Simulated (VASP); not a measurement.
# Ho3F2 (P-4m2) in VASP: further runs

Ho3F2 is run at these levels: PBE; tasks: relaxation of cell and atoms, single point.

Program: VASP 6.6.1. These are calculated values, not measurements. Logs are shortened: lines on timing, memory, paths and dates and some standing lists are left out, and cuts for length are marked.

### 1 The cell of the first run

Symmetry: P-4m2, No. 115, tetragonal system. The conventional cell has a = 3.352 Å, b = 3.352 Å, c = 9.484 Å, α = 90.00°, β = 90.00°, γ = 90.00°. Within 3.8 Å of Ho (site symmetry 2mm) lie 5 F at 2.46 to 3.40 Å and 10 Ho at 3.35 to 3.77 Å. Within 4.2 Å of Ho (site symmetry -4m2) lie 4 F at 3.18 Å and 8 Ho at 3.35 to 3.77 Å. Within 3.5 Å of F (site symmetry 2mm) lie 7 Ho at 2.46 to 3.40 Å and 4 F at 3.35 Å.

The cell was generated, and may not be a known phase.

### 2 Relaxation of cell and atoms, PBE

INCAR

```
SYSTEM = Ho3F2
PREC     = Accurate       ! precision mode
ENCUT    = 600            ! plane-wave cutoff, eV
EDIFF    = 1E-7           ! SCF threshold, eV
ISMEAR   = 0              ! smearing method
SIGMA    = 0.1            ! smearing width, eV
LREAL    = .False.        ! projectors in reciprocal space
LASPH    = .True.         ! aspherical terms in the spheres
NELM     = 200            ! most SCF steps
ALGO     = Normal         ! electronic algorithm
ISIF     = 3              ! what is computed and relaxed
LWAVE    = .False.        ! write WAVECAR
LCHARG   = .False.        ! write CHGCAR
GGA      = PE             ! functional
IBRION   = 2              ! ionic algorithm
NSW      = 100            ! ionic steps
EDIFFG   = -0.01          ! ionic threshold
GGA_COMPAT= .False.      
NELMIN   = 4            
LMAXMIX  = 6              ! l up to which the mixer works
```

KPOINTS

```
Automatic mesh
0
Gamma
  12 12 4
  0 0 0
```

POSCAR

```
Ho3F2
1.0
    3.3524662945      0.0000000000      0.0000000000
    0.0000000000      3.3524662945      0.0000000000
    0.0000000000      0.0000000000      9.4841113469
Ho F
3 2
Direct
    0.0000000000      0.5000000000      0.3561534758
    0.5000000000      0.0000000000      0.6438465242
    0.5000000000      0.5000000000      0.0000000000
    0.5000000000      0.0000000000      0.2851331527
    0.0000000000      0.5000000000      0.7148668473
```

Potentials or basis: VASP PAW PBE potentials, release 64 (Ho_3, F), 4f in core.

Run with:

```bash
cat potpaw_PBE.64/Ho_3/POTCAR potpaw_PBE.64/F/POTCAR > POTCAR
mpirun -np 1 vasp_std > vasp.out
```

OUTCAR:

```text
SYSTEM = Ho3F2
   PREC = Accurate
   ENCUT = 600
   EDIFF = 1E-7
   ISMEAR = 0
   LREAL = .False.
   LASPH = .True.
   NELM = 200
   ISIF = 3
   GGA = PE
   IBRION = 2
   NSW = 100
   EDIFFG = -0.01
   NELMIN = 4

 ion  position               nearest neighbor table
   1  0.000  0.500  0.356-   4 2.46   4 2.46   4 2.46   4 2.46   2 3.61   2 3.61   2 3.61   2 3.61
                             3 3.77   3 3.77
   2  0.500  0.000  0.644-   5 2.46   5 2.46   5 2.46   5 2.46   1 3.61   1 3.61   1 3.61   1 3.61
                             3 3.77   3 3.77
   3  0.500  0.500  0.000-   1 3.77   2 3.77   2 3.77   1 3.77
   4  0.500  0.000  0.285-   1 2.46   1 2.46   1 2.46   1 2.46
   5  0.000  0.500  0.715-   2 2.46   2 2.46   2 2.46   2 2.46

  LATTYP: Found a simple tetragonal cell.
 ALAT       =     3.3524662945
 C/A-ratio  =     2.8289952870

  Lattice vectors:

 A1 = (   3.3524662945,   0.0000000000,   0.0000000000)
 A2 = (   0.0000000000,   3.3524662945,   0.0000000000)
 A3 = (   0.0000000000,   0.0000000000,   9.4841113469)

Analysis of symmetry for initial positions (statically):
=====================================================================
 Subroutine PRICEL returns:
 Original cell was already a primitive cell.

 Routine SETGRP: Setting up the symmetry group for a
 simple tetragonal supercell.

 Subroutine GETGRP returns: Found  8 space group operations
 (whereof  8 operations were pure point group operations)
 out of a pool of 16 trial point group operations.

The static configuration has the point symmetry D_2d.

Analysis of symmetry for dynamics (positions and initial velocities):
=====================================================================
 Subroutine PRICEL returns:
 Original cell was already a primitive cell.

 Routine SETGRP: Setting up the symmetry group for a
 simple tetragonal supercell.

 Subroutine GETGRP returns: Found  8 space group operations
 (whereof  8 operations were pure point group operations)
 out of a pool of 16 trial point group operations.

The dynamic configuration has the point symmetry D_2d.

 Subroutine INISYM returns: Found  8 space group operations
 (whereof  8 operations are pure point group operations),
 and found     1 'primitive' translations

----------------------------------------------------------------------------------------

                                     Primitive cell

  volume of cell :     106.5922

  direct lattice vectors                    reciprocal lattice vectors
     3.352466295  0.000000000  0.000000000     0.298287861  0.000000000  0.000000000
     0.000000000  3.352466295  0.000000000     0.000000000  0.298287861  0.000000000
     0.000000000  0.000000000  9.484111347     0.000000000  0.000000000  0.105439504

  length of vectors
     3.352466295  3.352466295  9.484111347     0.298287861  0.298287861  0.105439504

  position of ions in fractional coordinates (direct lattice)
     0.000000000  0.500000000  0.356153476
     0.500000000  0.000000000  0.643846524
     0.500000000  0.500000000  0.000000000
     0.500000000  0.000000000  0.285133153
     0.000000000  0.500000000  0.714866847

  ion indices of the primitive-cell ions
   primitive index   ion index
                 1           1
                 2           2
                 3           3
                 4           4
                 5           5

----------------------------------------------------------------------------------------

 KPOINTS: Automatic mesh

Automatic generation of k-mesh.
 Grid dimensions read from file:
 generate k-points for:   12   12    4

 Generating k-lattice:

  Cartesian coordinates                     Fractional coordinates (reciprocal lattice)
     0.024857322  0.000000000  0.000000000     0.083333333  0.000000000  0.000000000
     0.000000000  0.024857322  0.000000000     0.000000000  0.083333333  0.000000000
     0.000000000  0.000000000  0.026359876     0.000000000  0.000000000  0.250000000

  Length of vectors
     0.024857322  0.024857322  0.026359876

  Shift w.r.t. Gamma in fractional coordinates (k-lattice)
     0.000000000  0.000000000  0.000000000

 Subroutine IBZKPT returns following result:
 ===========================================

 Found     84 irreducible k-points:

 Following reciprocal coordinates:
            Coordinates               Weight
  0.000000  0.000000  0.000000      1.000000
  0.083333  0.000000  0.000000      4.000000
  0.166667  0.000000  0.000000      4.000000
  0.250000  0.000000  0.000000      4.000000
  0.333333  0.000000  0.000000      4.000000
  0.416667  0.000000  0.000000      4.000000
[... 16 lines left out ...]
  0.333333  0.333333  0.000000      4.000000
  0.416667  0.333333  0.000000      8.000000
 [... further k-points ...]
   k-points           NKPTS =     84   k-points in BZ     NKDIM =     84   number of bands    NBANDS=     24
   number of dos      NEDOS =    301   number of ions     NIONS =      5
   total plane-waves  NPLWV =  62720
   dimension x,y,z NGX =    28 NGY =   28 NGZ =   80
   dimension x,y,z NGXF=    56 NGYF=   56 NGZF=  160
   ions per type =               3   2
   NGX,Y,Z   is equivalent  to a cutoff of  13.88, 13.88, 14.02 a.u.
   NGXF,Y,Z  is equivalent  to a cutoff of  27.77, 27.77, 28.05 a.u.
 SYSTEM =  Ho3F2
   PREC   = accura    normal or accurate (medium, high low for compatibility)
   ISTART =      0    job   : 0-new  1-cont  2-samecut
   ICHARG =      2    charge: 1-file 2-atom 10-const
   ISPIN  =      1    spin polarized calculation?
   LNONCOLLINEAR =      F non collinear calculations
   LSORBIT =      F    spin-orbit coupling
   LASPH  =      T    aspherical Exc in radial PAW
   ENCUT  =  600.0 eV  44.10 Ry    6.64 a.u.   6.70  6.70 18.94*2*pi/ulx,y,z
   NELM   =    200;   NELMIN=  4; NELMDL= -5     # of ELM steps
   EDIFF  = 0.1E-06   stopping-criterion for ELM
   LREAL  =      F    real-space projection
   EDIFFG = -.1E-01   stopping-criterion for IOM
   NSW    =    100    number of steps for IOM
   IBRION =      2    ionic relax: 0-MD 1-quasi-New 2-CG
   NFREE  =      1    steps in history (QN), initial steepest desc. (CG)
   ISIF   =      3    stress and relaxation
   ISYM   =      2    0-nonsym 1-usesym 2-fastsym
   POTIM  = 0.5000    time-step for ionic-motion
   TEBEG  =    0.0;   TEEND  =   0.0 temperature during run
   PSTRESS=    0.0 pullay stress
   NELECT =      41.0000    total number of electrons
   NUPDOWN=      -1.0000    fix difference up-down
   EMIN   =  10.00;   EMAX   =-10.00  energy-range for DOS
   EFERMI =   0.00;   METHOD = LEGACY
   ISMEAR =     0;   SIGMA  =   0.10  broadening in eV -4-tet -1-fermi 0-gaus
   EFERMI_NEDOS =   21; number of points for ismear=-14 and -15
   IALGO  =     38    algorithm
   IMIX   =      4    mixing-type and parameters
     AMIX     =   0.40;   BMIX     =  1.00
     AMIX_MAG =   1.60;   BMIX_MAG =  1.00
  volume/ion in A,a.u.               =      21.32       143.86
  Fermi-wavevector in a.u.,A,eV,Ry     =   1.190587  2.249882 19.286207  1.417496
  Thomas-Fermi vector in A             =   2.326668
   LORBIT       =      0    0 simple, 1 ext, 2 COOP (PROOUT), +10 PAW based schemes
   GGA     = PE    functional components
   LHFCALC =     F    Hartree Fock is set to
   AEXX    =    0.0000 exact exchange contribution
   IVDW    =     0    specifies the selected vdW correction
   LEPSILON=     F    determine dielectric tensor
   LRPA    =     F    only Hartree local field effects (RPA)
 conjugate gradient relaxation of ions
 non-spin polarized calculation
 Gauss-broadening in eV      SIGMA  =   0.10
  energy-cutoff  :      600.00
  volume of cell :      106.59
 maximum number of plane-waves:      3586
 NGX is ok and might be reduce to    28

--------------------------------------- Ionic step        1  -------------------------------------------

 number of electron      40.9999995 magnetization

 Free energy of the ion-electron system (eV)
  ---------------------------------------------------
  ext. energy  EPLUGINS =         0.00000000
  ---------------------------------------------------
  free energy    TOTEN  =       -24.93317249 eV

  energy without entropy =      -24.90394847  energy(sigma->0) =      -24.91856048

------------------------ aborting loop because EDIFF is reached ----------------------------------------

  FORCE on cell =-STRESS in cart. coord.  units (eV):
  Direction    XX          YY          ZZ          XY          YZ          ZX
  --------------------------------------------------------------------------------------
  -------------------------------------------------------------------------------------
  Total        0.0826794      0.0826794      0.3453956      0.0000000      0.0000000      0.0000000
  in kB        1.2427465      1.2427465      5.1916081      0.0000000      0.0000000      0.0000000
  external PRESSURE =       2.5590337 kB  Pullay stress =       0.0000000 kB
[... 98 lines left out ...]
  FREE ENERGIE OF THE ION-ELECTRON SYSTEM (eV)
  ---------------------------------------------------
  free  energy   TOTEN  =       -24.9346023774 eV

  energy  without entropy=      -24.9051933509  energy(sigma->0) =      -24.91989786

 E-fermi :   3.7417     XC(G=0): -10.0053

 val. band max:        3.7408018715   @ k =   0.2500   0.0833   0.2500
 cond. band min:       3.7455067328   @ k =   0.2500   0.0000   0.5000
 fundamental gap:      0.0047048614
 Fermi energy:         3.7416547894

 k-point     1 :       0.0000    0.0000    0.0000
  band No.  band energies     occupation
      1     -22.4522      2.00000
      2     -22.4184      2.00000
      3     -21.0853      2.00000
      4     -20.7019      2.00000
      5     -20.6850      2.00000
      6     -20.6850      2.00000
[... 637 lines left out ...]
     23       5.0822      0.00000
     24       5.3834      0.00000

 [... further k-points ...]

[... ionic steps 4 to 13 ...]

--------------------------------------- Ionic step       14  -------------------------------------------

 number of electron      41.0000000 magnetization

------------------------ aborting loop because EDIFF is reached ----------------------------------------
[... 73 lines left out ...]
--------------------------------------- Ionic step       16  -------------------------------------------

 number of electron      40.9999999 magnetization

 Free energy of the ion-electron system (eV)
  ---------------------------------------------------
  ext. energy  EPLUGINS =         0.00000000
  ---------------------------------------------------
  free energy    TOTEN  =       -24.93750714 eV

  energy without entropy =      -24.90723372  energy(sigma->0) =      -24.92237043

 E-fermi :   3.6787     XC(G=0):  -9.9586

 val. band max:        3.6739572518   @ k =   0.1667   0.0833   0.5000
 cond. band min:       3.6825247735   @ k =   0.4167   0.3333   0.5000
 fundamental gap:      0.0085675217
 Fermi energy:         3.6786620773

 k-point     1 :       0.0000    0.0000    0.0000
  band No.  band energies     occupation
      1     -22.5259      2.00000
      2     -22.4950      2.00000
      3     -21.1436      2.00000
      4     -20.7883      2.00000
      5     -20.7665      2.00000
      6     -20.7665      2.00000
[... 637 lines left out ...]
     23       5.0108      0.00000
     24       5.3827      0.00000

 [... further k-points ...]

------------------------ aborting loop because EDIFF is reached ----------------------------------------

  FORCE on cell =-STRESS in cart. coord.  units (eV):
  Direction    XX          YY          ZZ          XY          YZ          ZX
  --------------------------------------------------------------------------------------
  -------------------------------------------------------------------------------------
  Total       -0.0082367     -0.0082367      0.0106897      0.0000000      0.0000000      0.0000000
  in kB       -0.1217081     -0.1217081      0.1579544      0.0000000      0.0000000      0.0000000
  external PRESSURE =      -0.0284872 kB  Pullay stress =       0.0000000 kB
[... 20 lines left out ...]
  FREE ENERGIE OF THE ION-ELECTRON SYSTEM (eV)
  ---------------------------------------------------
  free  energy   TOTEN  =       -24.9375071429 eV

  energy  without entropy=      -24.9072337250  energy(sigma->0) =      -24.92237043

 reached required accuracy - stopping structural energy minimisation
```

Wall time 32 min (1 thread of Intel Xeon Platinum 8488C (Sapphire Rapids), shared host); peak memory 0.41 GiB.

What came out:

```
Free energy                           : -24.9375 eV
Relaxed volume                        : 21.69 Å³/atom
Relaxed cell                          : a = 3.345 Å, b = 3.345 Å, c = 9.691 Å, α = 90.00°, β = 90.00°, γ = 90.00°
Space group after relaxing (to 0.1 Å) : P-4m2 (No. 115)
Energy gained by relaxing             : 0.9 meV/atom
Ionic steps                           : 16
Pressure after relaxing               : 0.0 GPa
Band gap on the k mesh                : zero (an odd number of electrons rules out a gap without spin polarisation)
```

Forces in eV/Å, atoms in the order of the input:
```
Ho   0.000  0.000  0.003
Ho   0.000  0.000 -0.003
Ho   0.000  0.000  0.000
F    0.000  0.000 -0.002
F    0.000  0.000  0.002
```

Step by step:
```csv
step,energy change (eV),largest force (eV/Å),pressure (GPa),volume (Å³)
1,0.0000,0.0655,0.26,106.59
2,-0.0012,0.0415,0.01,107.12
3,-0.0014,0.0275,-0.17,107.48
4,-0.0021,0.0298,-0.06,107.37
5,-0.0022,0.0322,0.07,107.24
6,-0.0022,0.0313,0.02,107.29
7,-0.0023,0.0292,0.02,107.32
8,-0.0027,0.0254,0.01,107.42
9,-0.0032,0.0217,0.01,107.62
10,-0.0036,0.0390,-0.03,108.01
11,-0.0038,0.0329,0.02,108.01
12,-0.0040,0.0245,0.10,108.00
13,-0.0042,0.0157,-0.01,108.32
14,-0.0043,0.0112,-0.08,108.48
15,-0.0043,0.0123,-0.06,108.44
16,-0.0043,0.0026,0.00,108.43
```

Final structure:
```
Ho F
1.0
     3.34493    0.00000    0.00000
     0.00000    3.34493    0.00000
     0.00000    0.00000    9.69099
Ho F
3 2
Direct
  0.00000 0.50000 0.35571
  0.50000 0.00000 0.64429
  0.50000 0.50000 0.00000
  0.50000 0.00000 0.29229
  0.00000 0.50000 0.70771
```

Caveat: spin-orbit coupling is left out, which moves the levels of the heavy elements; the 4f electrons are frozen in the core, so they carry no moment and show no levels; the run has no spin polarisation. With open d or f shells a metallic result of PBE can be an artefact of self-interaction; +U or a hybrid may open a gap.

### 3 Single point, PBE

INCAR

```
SYSTEM = Ho3F2
ALGO = All
EDIFF = 1E-6
ENCUT = 800
GGA = PE
GGA_COMPAT = .FALSE.
ISEARCH = 1
ISIF = 2
ISMEAR = 0
KPAR = 4
LASPH = .TRUE.
LCHARG = .FALSE.
LMAXMIX = 6
LREAL = .FALSE.
LWAVE = .FALSE.
NBANDS = 46
NELM = 300
PREC = Accurate
SIGMA = 0.1
```

KPOINTS

```
k-points
0
G
  6 6 4
  0 0 0
```

POSCAR is that of step 2.

Potentials or basis: VASP PAW PBE potentials, release 64 (Ho, F).

Run with:

```bash
cat potpaw_PBE.64/Ho/POTCAR potpaw_PBE.64/F/POTCAR > POTCAR
mpirun -np 4 vasp_std > vasp.out
```

Wall time 30 min (4 MPI ranks of Intel Xeon Platinum 8259CL at 2.50GHz (Skylake/Cascade Lake), shared host); peak memory 0.69 GiB.

The run converged. Its results:

| Item | Value |
| --- | --- |
| Free energy | -24.2463 eV |
| Pressure | 2.7 GPa |
| Largest force | 0.704 eV/Å |
| Band gap on the k mesh | zero (an odd number of electrons rules out a gap without spin polarisation) |

Forces on the atoms (eV/Å):
```
Ho   0.000  0.000 -0.704
Ho   0.000  0.000  0.704
Ho   0.000  0.000  0.000
F    0.000  0.000 -0.072
F    0.000  0.000  0.072
```

Stress tensor (GPa, compression positive):
```
1.99 0.00 0.00
0.00 1.99 0.00
0.00 0.00 4.22
```

Levels at points of the mesh, in eV from the Fermi level:
```tsv
k point	band 36	band 37	band 38	band 39	band 40	band 41	band 42	band 43	band 44	band 45
(0.00, 0.00, 0.00)	-0.04	-0.04	-0.03	-0.03	-0.02	0.01	0.01	0.03	0.03	0.20
(0.50, 0.00, 0.00)	-0.02	0.00	0.00	-0.01	0.02	0.02	0.05	0.04	0.21	0.41
(0.50, 0.50, 0.00)	-0.05	-0.02	-0.02	0.00	0.02	0.02	0.02	0.20	0.61	1.14
(0.00, 0.00, 0.50)	-0.04	-0.03	-0.03	-0.01	-0.01	0.00	0.00	0.03	0.03	0.48
(0.50, 0.00, 0.50)	-0.02	-0.01	0.00	0.01	0.02	0.02	0.04	0.04	0.18	0.33
(0.50, 0.50, 0.50)	-0.05	-0.03	-0.01	-0.01	0.02	0.02	0.02	0.42	0.45	0.81
```

Caveat: spin-orbit coupling is left out, which moves the levels of the heavy elements; the run has no spin polarisation; semilocal functionals describe open f shells poorly, which spoils levels, moments and volumes.
